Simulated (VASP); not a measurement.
The system is Zn.

```
Zn
1.0
     2.67000    0.00000    0.00000
    -1.33500    2.31229    0.00000
     0.00000    0.00000    4.96600
Zn
2
Direct
  0.33333 0.66667 0.25000
  0.66667 0.33333 0.75000
```

- Program: VASP 6.6.1
- Task: relaxation of cell and atoms
- Functional: LDA
- Potentials or basis: VASP PAW LDA potentials, release 64 (Zn)
- Cutoff: 600 eV
- k mesh: 10 × 10 × 5
- Occupations: fermi-dirac, width 0.1 eV
- Spin: no spin polarisation

At the start: pressure -8.9 GPa; volume 15.33 Å³/atom.

How do energy, volume and symmetry change on relaxing?

Over 8 steps the energy falls by 51.4 meV/atom and the volume is 13.67 Å³/atom (-10.8 %); space group P6_3/mmc (No. 194, to 0.1 Å) before and after.

Step by step:
| step | energy change (eV) | largest force (eV/Å) | pressure (GPa) | volume (Å³) |
| --- | --- | --- | --- | --- |
| 1 | 0.0000 | 0.0000 | -8.86 | 30.66 |
| 2 | -0.0979 | 0.0000 | 1.79 | 27.05 |
| 3 | -0.1009 | 0.0000 | -0.13 | 27.52 |
| 4 | -0.1008 | 0.0000 | -0.39 | 27.58 |
| 5 | -0.1023 | 0.0000 | -0.31 | 27.49 |
| 6 | -0.1028 | 0.0000 | -0.21 | 27.41 |
| 7 | -0.1028 | 0.0000 | -0.15 | 27.40 |
| 8 | -0.1028 | 0.0000 | 0.04 | 27.34 |

Final structure:
```cif
data_structure
_symmetry_space_group_name_H-M 'P 1'
_symmetry_Int_Tables_number 1
_cell_length_a 2.5709
_cell_length_b 2.5709
_cell_length_c 4.7770
_cell_angle_alpha 90.000
_cell_angle_beta 90.000
_cell_angle_gamma 120.000
_cell_volume 27.34
loop_
_atom_site_label
_atom_site_type_symbol
_atom_site_fract_x
_atom_site_fract_y
_atom_site_fract_z
_atom_site_occupancy
Zn1 Zn 0.33333 0.66667 0.25000 1
Zn2 Zn 0.66667 0.33333 0.75000 1
```

The LDA cell relaxation behind this (2 atoms in its input) needed 36 s (wall time) on one MPI rank of Intel Xeon 8481C. Launch command: `mpirun -np 1 vasp_std > vasp.out`. The host was shared with other jobs.
